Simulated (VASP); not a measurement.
# Sn (Immm) in VASP: notebook, part 2 of 2

VASP 6.6.1.

## (5) Single point, PBE

Contents of INCAR:

```
SYSTEM = Sn
PREC = Accurate
ENCUT = 520
EDIFF = 1E-7
ISMEAR = 0
SIGMA = 0.020999999999999998
LREAL = .False.
LASPH = .True.
NELM = 60
ALGO = Fast
ISIF = 2
LWAVE = .False.
LCHARG = .False.
GGA = PE
NBANDS = 13
```

Contents of KPOINTS:

```
Automatic mesh
0
Gamma
  11 11 11
  0 0 0
```

Contents of POSCAR:

```
Sn
1.0
   -1.7265390000      1.7755470000      2.3383420000
    1.7265390000     -1.7755470000      2.3383420000
    1.7265390000      1.7755470000     -2.3383420000
Sn
1
Direct
    0.0000000000      0.0000000000      0.0000000000
```

Potentials or basis: VASP PAW PBE potentials, release 64 (Sn_d).

Launch:

```
> cat potpaw_PBE.64/Sn_d/POTCAR > POTCAR
> mpirun -np 1 vasp_std > vasp.out
```

OUTCAR:

```text
SYSTEM = Sn
   PREC = Accurate
   ENCUT = 520
   EDIFF = 1E-7
   ISMEAR = 0
   LREAL = .False.
   LASPH = .True.
   NELM = 60
   ISIF = 2
   GGA = PE

 ion  position               nearest neighbor table
   1  0.000  0.000  0.000-

  LATTYP: Found a body centered orthorhombic cell.
 ALAT       =     3.4530780000
 B/A-ratio  =     1.0283851103
 C/A-ratio  =     1.3543522620

  Lattice vectors:

 A1 = (  -1.7265390000,   1.7755470000,   2.3383420000)
 A2 = (   1.7265390000,  -1.7755470000,   2.3383420000)
[... 558 lines left out ...]
      6       0.1298      2.00000
      7       5.2453      2.00000
      8       9.9836      0.00000
      9      11.6672      0.00000
     10      14.8934      0.00000
     11      19.9232      0.00000
     12      20.9641      0.00000
     13      22.3608      0.00000

 [... further k-points ...]
[... 5 lines left out ...]
  --------------------------------------------------------------------------------------
  -------------------------------------------------------------------------------------
  Total       -0.0530415     -0.4122276     -0.1076645      0.0000000      0.0000000      0.0000000
  in kB       -2.9638046    -23.0340888     -6.0159795      0.0000000      0.0000000      0.0000000
  external PRESSURE =     -10.6712910 kB  Pullay stress =       0.0000000 kB

 VOLUME and BASIS-vectors are now :
 -----------------------------------------------------------------------------
  energy-cutoff  :      520.00
  volume of cell :       28.67
      direct lattice vectors                 reciprocal lattice vectors
    -1.726539000  1.775547000  2.338342000     0.000000000  0.281603359  0.213826720
     1.726539000 -1.775547000  2.338342000     0.289596702  0.000000000  0.213826720
     1.726539000  1.775547000 -2.338342000     0.289596702  0.281603359  0.000000000

 POSITION                                       TOTAL-FORCE (eV/Angst)
 -----------------------------------------------------------------------------------
      0.00000      0.00000      0.00000        -0.000000      0.000000      0.000000
 -----------------------------------------------------------------------------------
    total drift:                                0.000000     -0.000000     -0.000000

  FREE ENERGIE OF THE ION-ELECTRON SYSTEM (eV)
  ---------------------------------------------------
  free  energy   TOTEN  =        -3.7862227229 eV

  energy  without entropy=       -3.7860777996  energy(sigma->0) =       -3.78615026
```

OSZICAR:

```text
N       E                     dE             d eps       ncg     rms          rms(c)
DAV:   1     0.799509853454E+02    0.79951E+02   -0.72175E+03  5769   0.157E+03
DAV:   2     0.183673260318E+01   -0.78114E+02   -0.75747E+02  5936   0.333E+02
DAV:   3    -0.367519088651E+01   -0.55119E+01   -0.54886E+01  6681   0.728E+01
DAV:   4    -0.379284188558E+01   -0.11765E+00   -0.11763E+00  6753   0.114E+01
DAV:   5    -0.379691966610E+01   -0.40778E-02   -0.40777E-02  7565   0.206E+00    0.119E+00
RMM:   6    -0.378880071201E+01    0.81190E-02   -0.78571E-03  7080   0.114E+00    0.681E-01
RMM:   7    -0.378625471767E+01    0.25460E-02   -0.64732E-03  7033   0.928E-01    0.865E-02
RMM:   8    -0.378618673661E+01    0.67981E-04   -0.75807E-04  7734   0.426E-01    0.281E-02
RMM:   9    -0.378621882667E+01   -0.32090E-04   -0.29473E-04  8312   0.171E-01    0.171E-02
RMM:  10    -0.378622001820E+01   -0.11915E-05   -0.52532E-05  7766   0.111E-01    0.116E-03
RMM:  11    -0.378622237911E+01   -0.23609E-05   -0.30278E-05  9254   0.521E-02    0.466E-03
RMM:  12    -0.378622268942E+01   -0.31030E-06   -0.23077E-06  8069   0.156E-02    0.571E-03
RMM:  13    -0.378622272288E+01   -0.33465E-07   -0.37626E-07  5504   0.701E-03
   1 F= -.37862227E+01 E0= -.37861503E+01  d E =-.144923E-03
```

stdout:

```text
POSCAR found type information on POSCAR Sn
 POSCAR found :  1 types and       1 ions
 scaLAPACK will be used
 LDA part: xc-table for (Slater+PW92), standard interpolation
 POSCAR, INCAR and KPOINTS ok, starting setup
 FFT: planning ... GRIDC
 FFT: planning ... GRID_SOFT
 FFT: planning ... GRID
 WAVECAR not read
 entering main loop
WARNING in EDDRMM: call to ZHEGV failed, returncode =   6  3     12
WARNING in EDDRMM: call to ZHEGV failed, returncode =   6  3     10
WARNING in EDDRMM: call to ZHEGV failed, returncode =   6  3     11
WARNING in EDDRMM: call to ZHEGV failed, returncode =   8  4     11
WARNING in EDDRMM: call to ZHEGV failed, returncode =   8  4     10
WARNING in EDDRMM: call to ZHEGV failed, returncode =   6  3     13
```

Wall time 93 s (1 thread of Intel Xeon Platinum 8259CL at 2.50GHz (Skylake/Cascade Lake), shared host); peak memory 0.21 GiB.

Results:

* Free energy: -3.7862 eV
* Pressure: -1.1 GPa
* Band gap on the k mesh: zero (bands 7 and 8 overlap by 8.80 eV)

Levels at points of the mesh, in eV from the Fermi level:
```tsv
k point	band 5	band 6	band 7	band 8	band 9	band 10
(0.00, 0.00, 0.00)	-21.48	-10.78	7.02	7.16	7.56	10.60
```

Caveat: spin-orbit coupling is left out, which moves the levels of the heavy elements.

## (6) Single point, PBE

Contents of INCAR:

```
ALGO     = Normal         # electronic algorithm
EDIFF    = 1E-7           # SCF threshold, eV
ENCUT    = 520            # plane-wave cutoff, eV
GGA      = PE             # functional
ISIF     = 2              # what is computed and relaxed
ISMEAR   = 0              # smearing method
LASPH    = T              # aspherical terms in the spheres
LCHARG   = F              # write CHGCAR
LREAL    = F              # projectors in reciprocal space
LWAVE    = F              # write WAVECAR
NBANDS   = 13             # bands
NELM     = 80             # most SCF steps
PREC     = Accurate       # precision mode
SIGMA    = 0.024          # smearing width, eV
```

Contents of KPOINTS:

```
k-points
0
Gamma
  11 11 11
```

POSCAR is that of step 5.

Potentials or basis: VASP PAW PBE potentials, release 64 (Sn_d).

Launch:

```
> cat potpaw_PBE.64/Sn_d/POTCAR > POTCAR
> mpirun -np 1 vasp_std > vasp.out
```

Run time: 66 s. Hardware: 1 thread of Intel Xeon Platinum 8259CL at 2.50GHz (Skylake/Cascade Lake), shared host; peak memory 0.21 GiB.

Results (log left out):

* Free energy: -3.7862 eV
* Pressure: -1.1 GPa
* Band gap on the k mesh: zero (bands 7 and 8 overlap by 8.80 eV)

Stress tensor (GPa, compression positive):
```
-0.33  0.00  0.00
 0.00 -2.33  0.00
 0.00  0.00 -0.64
```

Levels at points of the mesh, in eV from the Fermi level:
```tsv
k point	band 5	band 6	band 7	band 8	band 9	band 10
(0.00, 0.00, 0.00)	-21.48	-10.78	7.02	7.16	7.57	10.60
```

Caveat: spin-orbit coupling is left out, which moves the levels of the heavy elements.

## (7) Summary

| task | level | cell | cutoff (eV) | smearing | gap on the mesh (eV) | pressure (GPa) | relaxed volume (Å³/atom) |
| --- | --- | --- | --- | --- | --- | --- | --- |
| relaxation of cell and atoms | r2SCAN+D4 | relaxed | 600 | fermi-dirac 0.05 eV | none | 0.0 | 26.98 |
| relaxation of cell and atoms | r2SCAN+rVV10 | relaxed | 600 | fermi-dirac 0.05 eV | none | 0.0 | 26.97 |
| single point | PBE | as given | 520 | gaussian 0.019 eV | none | -1.1 | - |
| single point | PBE | as given | 520 | gaussian 0.021 eV | none | -1.1 | - |
| single point | PBE | as given | 520 | gaussian 0.024 eV | none | -1.1 | - |

Alike in all rows: potentials or basis VASP PAW PBE potentials, release 64 (Sn_d); no spin polarisation; k mesh 11 × 11 × 11.

Caveats: spin-orbit coupling is left out, which moves the levels of the heavy elements; the PAW data sets were made with another functional, which shifts forces and pressure a little (at least some runs).

Absolute energies hang on the potentials; compare differences alone.
